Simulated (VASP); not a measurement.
Set up this calculation in VASP 6.6.1, as the native input.

```yaml
Task: single point
Functional: PBE
Potentials_or_basis: VASP PAW PBE potentials, release 64 (Be, H)
Cutoff: 520 eV
k_mesh: 6 × 6 × 4
Occupations: gaussian, width 0.1 eV
Spin: no spin polarisation
Dipole_correction: no
Further_INCAR_settings: ALGO = Normal; EDIFF = 1e-06; NBANDS = 16
```

The structure of BeH2 lies in POSCAR:

```
BeH2
1.0
    4.3768557000      0.0000000000      0.0000000000
   -2.1884279000      3.7904682000      0.0000000000
    0.0000000000      0.0000000000      4.7185229000
Be H
3 6
Direct
    0.0000000000      0.5000000000      0.3333333000
    0.5000000000      0.5000000000      0.6666667000
    0.5000000000      0.0000000000      0.0000000000
    0.8077630000      0.6155260000      0.5000000000
    0.1922370000      0.3844740000      0.5000000000
    0.8077630000      0.1922370000      0.1666667000
    0.1922370000      0.8077630000      0.1666667000
    0.3844740000      0.1922370000      0.8333333000
    0.6155260000      0.8077630000      0.8333333000
```

The cell was generated, and may not be a known phase.

These files were run (other wordings do the same):

INCAR

```
  PREC = Accurate
  ENCUT = 520
  EDIFF = 1E-6
  ISMEAR = 0
  SIGMA = 0.1
  LREAL = False
  LASPH = True
  NELM = 60
  ALGO = Normal
  ISIF = 2
  LWAVE = False
  LCHARG = False
  GGA = PE
  NBANDS = 16
```

KPOINTS

```
Automatic mesh
0
Gamma
  6 6 4
```

Potentials or basis: VASP PAW PBE potentials, release 64 (Be, H).

Run with:

```console
$ cat potpaw_PBE.64/Be/POTCAR potpaw_PBE.64/H/POTCAR > POTCAR
$ mpirun -np 1 vasp_std > vasp.out
```

It gave:

```json
{
 "Pressure": "0.0 GPa",
 "Largest force": "0.004 eV/Å",
 "Band gap on the k mesh": "6.00 eV (least direct gap 6.59 eV)"
}
```

Wall time 24 s on 1 thread of Oxide Virtual Turin-like Processor (shared host), peak memory 0.17 GiB.
